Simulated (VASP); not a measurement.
DyY2O, 4 atoms in the cell. It takes space group P4/mmm (No. 123, tetragonal). The conventional cell has a = 4.207 Å, b = 4.207 Å, c = 4.428 Å, α = 90.00°, β = 90.00°, γ = 90.00°. Y (site symmetry mmm) has 4 Y at 2.97 Å and 4 Dy at 3.05 Å and 4 O at 3.05 Å within 3.9 Å. Dy (site symmetry 4/mmm) has 4 O at 2.97 Å and 8 Y at 3.05 Å within 3.9 Å. O (site symmetry 4/mmm) has 4 Dy at 2.97 Å and 8 Y at 3.05 Å within 3.9 Å. The cell was generated, and may not be a known phase.

```yaml
Program: VASP 6.6.1
Task: relaxation of cell and atoms
Functional: PBE
Potentials_or_basis: VASP PAW PBE potentials, release 64 (Y_sv, Dy_3, O), 4f in core
Cutoff: 600 eV
k_mesh: 5 × 5 × 5
Occupations: gaussian, width 0.2 eV
Spin: no spin polarisation
Dipole_correction: no
Further_INCAR_settings: ALGO = Normal; EDIFF = 1e-07; IBRION = 2; EDIFFG = -0.08; NSW = 36; ISIF = 3
```

Potentials or basis: VASP PAW PBE potentials, release 64 (Y_sv, Dy_3, O), 4f in core.

The run is started by

```bash
$ cat potpaw_PBE.64/Y_sv/POTCAR potpaw_PBE.64/Dy_3/POTCAR potpaw_PBE.64/O/POTCAR > POTCAR
$ mpirun -np 1 vasp_std > vasp.out
```

Hardware: 1 thread of Intel(R) Xeon(R) Platinum 8488C (Sapphire Rapids) (shared host).

Question: Estimate the wall time of this run.

Answer: Run time: 8 min on 1 thread of Intel(R) Xeon(R) Platinum 8488C (Sapphire Rapids), on a shared host, peak memory 0.24 GiB. Counts: scf iterations 209, k points 18, ion steps 18.
